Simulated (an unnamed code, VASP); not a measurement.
KI: VASP beside the unnamed code

```xyz
2
Lattice="0.0000 3.5443 3.5443 3.5443 0.0000 3.5443 3.5443 3.5443 0.0000" Properties=species:S:1:pos:R:3 pbc="T T T"
K     0.0000    0.0000    0.0000
I     3.5443    3.5443    3.5443
```

Alike in both runs: task single point; functional PBE-based global hybrid with a share of 0.5 of exact exchange; k mesh 4 × 4 × 4; no spin polarisation.

|  | VASP | unnamed code |
| --- | --- | --- |
| version | VASP 6.6.1 | unnamed code |
| potentials or method | VASP PAW PBE potentials, release 64 (K_sv, I) | plane waves |
| plane-wave cutoff (eV) | 520 | 420 |
| occupations | gaussian, width 0.01 eV | fixed |
| valence electrons in the cell | 16 | 26 |

```csv
,VASP,unnamed code,unnamed code less VASP
gap on the k mesh at the Fermi level (eV),7.39,7.37,-0.021
pressure (GPa),0.0,0.0,+0.08
```

VASP's potentials were made for PBE, not for PBE-based global hybrid. VASP's potentials hold 16 valence electrons a cell and the unnamed code's 26, so a difference there can come from the potentials and not from the codes. The unnamed code's warnings: stress exchange threshold loose, stress scf threshold loose.

Spin-orbit coupling is off throughout.

Cost of the runs:

- unnamed code: 16 s of wall time on 4 threads of an Arm Neoverse N1, started by `dft run input.yaml --threads 4 --pin off --max-ram 3686MiB --backend cpu --events-out ev --progress --plain --runs-dir out`.

Each run was timed once on a shared host, so it is rough. A run may also have computed things that aren't shown. The unnamed code was a development build. These times show the scale of the cost.
